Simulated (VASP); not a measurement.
Input of a VASP 6.6.1 run:

Contents of INCAR:

```
SYSTEM = Li8CaCl10
ALGO = Normal
EDIFF = 1E-6
ENCUT = 520
GGA = PE
ISIF = 2
ISMEAR = -1
LASPH = .True.
LCHARG = .False.
LREAL = Auto
LWAVE = .False.
NBANDS = 67
NELM = 80
PREC = Accurate
SIGMA = 0.1379
```

Contents of KPOINTS:

```
k-points
0
Gamma
  3 3 3
  0 0 0
```

POSCAR

```
Li8CaCl10
1.0
    7.6216650000     -0.1881850000     -0.0394400000
   -0.1881850000      7.3227830000     -0.1529230000
   -0.0394400000     -0.1529230000      7.6842230000
Li Cl Ca
8 10 1
Direct
    0.4403494452      0.9586021768      0.5414986503
    0.8812116235      0.8183863989      0.3051646890
    0.6241499400      0.3066399583      0.1708613870
    0.1364406364      0.6405708947      0.1209414642
    0.3551191257      0.2402378951      0.9021998560
    0.0039892996      0.2018542015      0.3399537606
    0.7378406683      0.7331872912      0.8901160853
    0.3946915669      0.4308374860      0.4603834514
    0.8488559640      0.4844363492      0.2936694465
    0.7733354528      0.0338113201      0.4570127369
    0.9956514950      0.6051146993      0.7783165517
    0.2178322389      0.9060385775      0.3271366261
    0.9703197138      0.9726651542      0.9859802428
    0.4906015237      0.7061868559      0.6350564450
    0.5546212566      0.0360044762      0.8875894011
    0.5603636799      0.4713770180      0.9293078230
    0.2130138833      0.2078962801      0.6510189884
    0.2572616692      0.3907853314      0.2112807661
    0.8346592251      0.2324141920      0.8203376143
```

Potentials or basis: VASP PAW PBE potentials, release 64 (Li_sv, Cl, Ca_sv).

Command:

```console
$ cat potpaw_PBE.64/Li_sv/POTCAR potpaw_PBE.64/Cl/POTCAR potpaw_PBE.64/Ca_sv/POTCAR > POTCAR
$ mpirun -np 1 vasp_std > vasp.out
```

(1) Estimate the largest force.

(2) Predict the band gap on the k mesh.

Results:

(1) 1.572 eV/Å.

(2) 3.66 eV (least direct gap 3.77 eV).

Caveat: the atoms stand as in a frame of molecular dynamics.

The PBE single point behind this (19 atoms in its input) needed 8.3 min on one MPI rank of Intel Xeon Platinum 8488C (Sapphire Rapids). The host was shared with other jobs.
